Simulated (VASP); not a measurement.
# SnSe in VASP: a series of runs, part 2 of 2

VASP 6.6.1. The steps go on from the part before.

## 3. Single point, PBE

This run uses another cell than the first one.

File INCAR:

```
SYSTEM = SnSe
PREC     = Accurate       ! precision mode
ENCUT    = 520            ! plane-wave cutoff, eV
EDIFF    = 1E-6           ! SCF threshold, eV
ISMEAR   = 0              ! smearing method
SIGMA    = 0.02           ! smearing width, eV
LREAL    = .FALSE.        ! projectors in reciprocal space
LASPH    = .TRUE.         ! aspherical terms in the spheres
NELM     = 100            ! most SCF steps
ALGO     = Normal         ! electronic algorithm
ISIF     = 2              ! what is computed and relaxed
LWAVE    = .FALSE.        ! write WAVECAR
LCHARG   = .FALSE.        ! write CHGCAR
GGA      = PE             ! functional
NBANDS   = 28             ! bands
```

File KPOINTS:

```
regular mesh
0
G
  6 6 4
  0 0 0
```

File POSCAR:

```
SnSe
1.0
    4.3138831720      0.0000000000      0.0000000000
    0.0000000000      4.3138831720      0.0000000000
    0.0000000000      0.0000000000     10.9885893488
Sn Se
2 2
Direct
    0.5000000000      0.0000000000      0.3767066947
    0.0000000000      0.5000000000      0.6232933053
    0.5000000000      0.0000000000      0.6239958203
    0.0000000000      0.5000000000      0.3760041797
```

Potentials or basis: VASP PAW PBE potentials, release 64 (Sn_d, Se).

The run is started by

```sh
cat potpaw_PBE.64/Sn_d/POTCAR potpaw_PBE.64/Se/POTCAR > POTCAR
mpirun -np 1 vasp_std > vasp.out
```

OUTCAR:

```text
SYSTEM = SnSe
   PREC = Accurate
   ENCUT = 520
   EDIFF = 1E-6
   ISMEAR = 0
   LREAL = .FALSE.
   LASPH = .TRUE.
   NELM = 100
   ISIF = 2
   GGA = PE

 ion  position               nearest neighbor table
   1  0.500  0.000  0.377-   3 2.72   4 3.05   4 3.05   4 3.05   4 3.05
   2  0.000  0.500  0.623-   4 2.72   3 3.05   3 3.05   3 3.05   3 3.05
   3  0.500  0.000  0.624-   1 2.72   2 3.05   2 3.05   2 3.05   2 3.05
   4  0.000  0.500  0.376-   2 2.72   1 3.05   1 3.05   1 3.05   1 3.05

  LATTYP: Found a simple tetragonal cell.
 ALAT       =     4.3138831720
 C/A-ratio  =     2.5472616922

  Lattice vectors:

 A1 = (   4.3138831720,   0.0000000000,   0.0000000000)
 A2 = (   0.0000000000,   4.3138831720,   0.0000000000)
 A3 = (   0.0000000000,   0.0000000000,  10.9885893488)

Analysis of symmetry for initial positions (statically):
=====================================================================
 Subroutine PRICEL returns:
 Original cell was already a primitive cell.

 Routine SETGRP: Setting up the symmetry group for a
 simple tetragonal supercell.

 Subroutine GETGRP returns: Found 16 space group operations
 (whereof  8 operations were pure point group operations)
 out of a pool of 16 trial point group operations.

The static configuration has the point symmetry D_2d.
 The point group associated with its full space group is D_4h.

Analysis of symmetry for dynamics (positions and initial velocities):
=====================================================================
 Subroutine PRICEL returns:
 Original cell was already a primitive cell.

 Routine SETGRP: Setting up the symmetry group for a
 simple tetragonal supercell.

 Subroutine GETGRP returns: Found 16 space group operations
 (whereof  8 operations were pure point group operations)
 out of a pool of 16 trial point group operations.

The dynamic configuration has the point symmetry D_2d.
 The point group associated with its full space group is D_4h.

 Subroutine INISYM returns: Found 16 space group operations
 (whereof  8 operations are pure point group operations),
 and found     1 'primitive' translations

----------------------------------------------------------------------------------------

                                     Primitive cell

  volume of cell :     204.4931

  direct lattice vectors                    reciprocal lattice vectors
     4.313883172  0.000000000  0.000000000     0.231809708  0.000000000  0.000000000
     0.000000000  4.313883172  0.000000000     0.000000000  0.231809708  0.000000000
     0.000000000  0.000000000 10.988589349     0.000000000  0.000000000  0.091003492

  length of vectors
     4.313883172  4.313883172 10.988589349     0.231809708  0.231809708  0.091003492

  position of ions in fractional coordinates (direct lattice)
     0.500000000  0.000000000  0.376706695
     0.000000000  0.500000000  0.623293305
     0.500000000  0.000000000  0.623995820
     0.000000000  0.500000000  0.376004180

  ion indices of the primitive-cell ions
   primitive index   ion index
                 1           1
                 2           2
                 3           3
                 4           4

[... 23 lines left out ...]

 Found     30 irreducible k-points:

 Following reciprocal coordinates:
            Coordinates               Weight
  0.000000  0.000000  0.000000      1.000000
  0.166667  0.000000  0.000000      4.000000
  0.333333  0.000000  0.000000      4.000000
  0.500000  0.000000  0.000000      2.000000
  0.166667  0.166667  0.000000      4.000000
  0.333333  0.166667  0.000000      8.000000
[... 16 lines left out ...]
  0.333333  0.000000  0.500000      4.000000
  0.500000  0.000000  0.500000      2.000000
 [... further k-points ...]
   k-points           NKPTS =     30   k-points in BZ     NKDIM =     30   number of bands    NBANDS=     28
   number of dos      NEDOS =    301   number of ions     NIONS =      4
   total plane-waves  NPLWV =  86016
   dimension x,y,z NGX =    32 NGY =   32 NGZ =   84
   dimension x,y,z NGXF=    64 NGYF=   64 NGZF=  168
   ions per type =               2   2
   NGX,Y,Z   is equivalent  to a cutoff of  12.33, 12.33, 12.71 a.u.
   NGXF,Y,Z  is equivalent  to a cutoff of  24.66, 24.66, 25.42 a.u.
 SYSTEM =  SnSe
   PREC   = accura    normal or accurate (medium, high low for compatibility)
   ISTART =      0    job   : 0-new  1-cont  2-samecut
   ICHARG =      2    charge: 1-file 2-atom 10-const
   ISPIN  =      1    spin polarized calculation?
   LNONCOLLINEAR =      F non collinear calculations
   LSORBIT =      F    spin-orbit coupling
   LASPH  =      T    aspherical Exc in radial PAW
   ENCUT  =  520.0 eV  38.22 Ry    6.18 a.u.   8.02  8.02 20.43*2*pi/ulx,y,z
   NELM   =    100;   NELMIN=  2; NELMDL= -5     # of ELM steps
   EDIFF  = 0.1E-05   stopping-criterion for ELM
   LREAL  =      F    real-space projection
   EDIFFG = 0.1E-04   stopping-criterion for IOM
   NSW    =      0    number of steps for IOM
   IBRION =     -1    ionic relax: 0-MD 1-quasi-New 2-CG
   NFREE  =      0    steps in history (QN), initial steepest desc. (CG)
   ISIF   =      2    stress and relaxation
   ISYM   =      2    0-nonsym 1-usesym 2-fastsym
   POTIM  = 0.5000    time-step for ionic-motion
   TEBEG  =    0.0;   TEEND  =   0.0 temperature during run
   PSTRESS=    0.0 pullay stress
   NELECT =      40.0000    total number of electrons
   NUPDOWN=      -1.0000    fix difference up-down
   EMIN   =  10.00;   EMAX   =-10.00  energy-range for DOS
   EFERMI =   0.00;   METHOD = LEGACY
   ISMEAR =     0;   SIGMA  =   0.02  broadening in eV -4-tet -1-fermi 0-gaus
   EFERMI_NEDOS =   21; number of points for ismear=-14 and -15
   IALGO  =     38    algorithm
   IMIX   =      4    mixing-type and parameters
     AMIX     =   0.40;   BMIX     =  1.00
     AMIX_MAG =   1.60;   BMIX_MAG =  1.00
  volume/ion in A,a.u.               =      51.12       345.00
  Fermi-wavevector in a.u.,A,eV,Ry     =   0.950317  1.795839 12.287460  0.903103
  Thomas-Fermi vector in A             =   2.078683
   LORBIT       =      0    0 simple, 1 ext, 2 COOP (PROOUT), +10 PAW based schemes
   GGA     = PE    functional components
   LHFCALC =     F    Hartree Fock is set to
   AEXX    =    0.0000 exact exchange contribution
   IVDW    =     0    specifies the selected vdW correction
   LEPSILON=     F    determine dielectric tensor
   LRPA    =     F    only Hartree local field effects (RPA)
 non-spin polarized calculation
 Gauss-broadening in eV      SIGMA  =   0.02
  energy-cutoff  :      520.00
  volume of cell :      204.49
 maximum number of plane-waves:      5560
   NGX = 17   NGY = 17   NGZ = 41

 number of electron      40.0000016 magnetization

 Free energy of the ion-electron system (eV)
  ---------------------------------------------------
  ext. energy  EPLUGINS =         0.00000000
  ---------------------------------------------------
  free energy    TOTEN  =       -16.26988075 eV

  energy without entropy =      -16.26988075  energy(sigma->0) =      -16.26988075

 E-fermi :   0.6462     XC(G=0):  -6.0261

 val. band max:        0.5226155770   @ k =   0.3333   0.0000   0.5000
 cond. band min:       2.0334312898   @ k =   0.5000   0.0000   0.0000
 fundamental gap:      1.5108157128
 Fermi energy:         0.6461943376

 k-point     1 :       0.0000    0.0000    0.0000
  band No.  band energies     occupation
      1     -20.5674      2.00000
      2     -20.5610      2.00000
      3     -20.5589      2.00000
      4     -20.5553      2.00000
      5     -20.5506      2.00000
      6     -20.5283      2.00000
[... 733 lines left out ...]
     27       6.7449      0.00000
     28       6.7449      0.00000

 [... further k-points ...]

------------------------ aborting loop because EDIFF is reached ----------------------------------------

  FORCE on cell =-STRESS in cart. coord.  units (eV):
  Direction    XX          YY          ZZ          XY          YZ          ZX
  --------------------------------------------------------------------------------------
  -------------------------------------------------------------------------------------
  Total        0.0333311      0.0333311      0.0525301      0.0000000     -0.0000000      0.0000000
  in kB        0.2611451      0.2611451      0.4115662      0.0000000     -0.0000000      0.0000000
  external PRESSURE =       0.3112855 kB  Pullay stress =       0.0000000 kB

 VOLUME and BASIS-vectors are now :
 -----------------------------------------------------------------------------
  energy-cutoff  :      520.00
  volume of cell :      204.49
      direct lattice vectors                 reciprocal lattice vectors
     4.313883172  0.000000000  0.000000000     0.231809708  0.000000000  0.000000000
     0.000000000  4.313883172  0.000000000     0.000000000  0.231809708  0.000000000
     0.000000000  0.000000000 10.988589349     0.000000000  0.000000000  0.091003492

 POSITION                                       TOTAL-FORCE (eV/Angst)
 -----------------------------------------------------------------------------------
      2.15694      0.00000      4.13948         0.000000      0.000000     -0.017995
      0.00000      2.15694      6.84911        -0.000000     -0.000000      0.017995
      2.15694      0.00000      6.85683         0.000000      0.000000      0.010053
      0.00000      2.15694      4.13176        -0.000000      0.000000     -0.010053
 -----------------------------------------------------------------------------------
    total drift:                                0.000000      0.000000      0.000000

  FREE ENERGIE OF THE ION-ELECTRON SYSTEM (eV)
  ---------------------------------------------------
  free  energy   TOTEN  =       -16.2698807536 eV

  energy  without entropy=      -16.2698807536  energy(sigma->0) =      -16.26988075
```

Wall time 69 s (1 thread of AMD EPYC 9R45 (Zen 5), shared host); peak memory 0.33 GiB.

Results:

- Free energy: -16.2699 eV
- Largest force: 0.018 eV/Å
- Band gap on the k mesh: 1.51 eV (least direct gap 1.56 eV)

Forces in eV/Å, atoms in the order of the input:
```
Sn   0.000  0.000 -0.018
Sn   0.000  0.000  0.018
Se   0.000  0.000  0.010
Se   0.000  0.000 -0.010
```

Caveat: there is no dipole correction, which matters where the two faces differ; spin-orbit coupling is left out, which moves the levels of the heavy elements.

## 4. Relaxation of cell and atoms, PBE

File INCAR:

```
PREC     = Accurate       # precision mode
ENCUT    = 600            # plane-wave cutoff, eV
EDIFF    = 1E-7           # SCF threshold, eV
ISMEAR   = 0              # smearing method
SIGMA    = 0.02           # smearing width, eV
LREAL    = False          # projectors in reciprocal space
LASPH    = True           # aspherical terms in the spheres
NELM     = 100            # most SCF steps
ALGO     = Normal         # electronic algorithm
ISIF     = 3              # what is computed and relaxed
LWAVE    = False          # write WAVECAR
LCHARG   = False          # write CHGCAR
GGA      = PE             # functional
IBRION   = 2              # ionic algorithm
NSW      = 100            # ionic steps
EDIFFG   = -0.01          # ionic threshold
```

File KPOINTS:

```
Automatic mesh
0
Gamma
  6 6 4
```

File POSCAR:

```
SnSe
1.0
    4.2853274300      0.0000000000      0.0000000000
    0.0000000000      4.2853274300      0.0000000000
    0.0000000000      0.0000000000     10.9906921400
Sn Se
2 2
Direct
    0.5000000000      0.0000000000      0.3722291000
    0.0000000000      0.5000000000      0.6277709000
    0.5000000000      0.0000000000      0.6160395100
    0.0000000000      0.5000000000      0.3839604900
```

The run is started by

```sh
cat potpaw_PBE.64/Sn_d/POTCAR potpaw_PBE.64/Se/POTCAR > POTCAR
mpirun -np 1 vasp_std > vasp.out
```

It took 14 min on 1 thread of AMD EPYC 9R45 (Zen 5), shared host; peak memory 0.42 GiB.

It converged, with:

| Item | Value |
| --- | --- |
| Free energy | -16.2699 eV |
| Relaxed cell | a = 4.315 Å, b = 4.315 Å, c = 11.065 Å, α = 90.00°, β = 90.00°, γ = 90.00° |
| Space group after relaxing (to 0.1 Å) | P4/nmm (No. 129) |
| Energy gained by relaxing | 5.2 meV/atom |
| Ionic steps | 11 |
| Largest force after relaxing | 0.007 eV/Å |
| Band gap on the k mesh | 1.51 eV (least direct gap 1.55 eV) |

Forces on the atoms (eV/Å):
```
Sn   0.000  0.000 -0.007
Sn   0.000  0.000  0.007
Se   0.000  0.000 -0.002
Se   0.000  0.000  0.002
```

The path:
| step | energy change (eV) | largest force (eV/Å) | pressure (GPa) | volume (Å³) |
| --- | --- | --- | --- | --- |
| 1 | 0.0000 | 0.2649 | 0.64 | 201.83 |
| 2 | -0.0089 | 0.1734 | -0.29 | 207.78 |
| 3 | -0.0113 | 0.0749 | -0.01 | 205.84 |
| 4 | -0.0122 | 0.0688 | -0.01 | 205.95 |
| 5 | -0.0145 | 0.0673 | -0.04 | 206.28 |
| 6 | -0.0173 | 0.0705 | -0.09 | 206.92 |
| 7 | -0.0147 | 0.0815 | -0.19 | 208.21 |
| 8 | -0.0177 | 0.0712 | -0.12 | 207.26 |
| 9 | -0.0183 | 0.0637 | -0.10 | 207.13 |
| 10 | -0.0199 | 0.0417 | -0.07 | 206.75 |
| 11 | -0.0209 | 0.0070 | 0.01 | 206.00 |

Final structure:
```xyz
4
Lattice="4.3148 0.0000 0.0000 0.0000 4.3148 0.0000 0.0000 0.0000 11.0646" Properties=species:S:1:pos:R:3 pbc="T T T"
Sn    2.1574    0.0000    4.1770
Sn    0.0000    2.1574    6.8876
Se    2.1574    4.3148    6.8966
Se    0.0000    2.1574    4.1679
```

Levels at points of the mesh, in eV from the valence-band top:
| k point | band 17 | band 18 | band 19 | band 20 | band 21 | band 22 | band 23 | band 24 |
| --- | --- | --- | --- | --- | --- | --- | --- | --- |
| (0.00, 0.00, 0.00) | -2.86 | -1.66 | -1.66 | -0.48 | 1.87 | 3.76 | 3.90 | 4.54 |
| (0.50, 0.00, 0.00) | -1.42 | -1.42 | -0.04 | -0.04 | 1.51 | 1.51 | 2.10 | 2.10 |
| (0.50, 0.50, 0.00) | -3.12 | -3.12 | -1.61 | -1.61 | 3.63 | 3.63 | 4.75 | 4.75 |
| (0.00, 0.00, 0.50) | -2.86 | -1.66 | -1.66 | -0.48 | 1.70 | 3.90 | 4.54 | 4.54 |
| (0.50, 0.00, 0.50) | -1.42 | -1.42 | -0.04 | -0.04 | 1.51 | 1.51 | 2.10 | 2.10 |
| (0.50, 0.50, 0.50) | -3.12 | -3.12 | -1.61 | -1.61 | 3.60 | 3.60 | 4.80 | 4.80 |

Caveat: there is no dipole correction, which matters where the two faces differ; the relaxation moved the vacuum too, so the length across it says nothing of the material; spin-orbit coupling is left out, which moves the levels of the heavy elements.

## 5. Summary

| task | cell | k mesh | cutoff (eV) | smearing | gap on the mesh (eV) | largest force (eV/Å) |
| --- | --- | --- | --- | --- | --- | --- |
| single point | a = 4.285, b = 4.285, c = 10.991 Å, 4 atoms, atomic positions A | 4 × 4 × 2 | 520 | gaussian 0.1 eV | 1.61 | 0.19 |
| single point | a = 4.314, b = 4.314, c = 10.989 Å, 4 atoms, atomic positions B | 6 × 6 × 4 | 520 | gaussian 0.02 eV | 1.51 | 0.02 |
| relaxation of cell and atoms | relaxed from a = 4.285, b = 4.285, c = 10.991 Å, 4 atoms, atomic positions A | 6 × 6 × 4 | 600 | gaussian 0.02 eV | 1.51 | 0.01 |

Alike in all rows: level PBE; potentials or basis VASP PAW PBE potentials, release 64 (Sn_d, Se); no spin polarisation.

Caveats: there is no dipole correction, which matters where the two faces differ; spin-orbit coupling is left out, which moves the levels of the heavy elements; the relaxation moved the vacuum too, so the length across it says nothing of the material (at least some runs).

Total energies depend on the potentials used, so only differences within one code and one set of settings carry meaning.
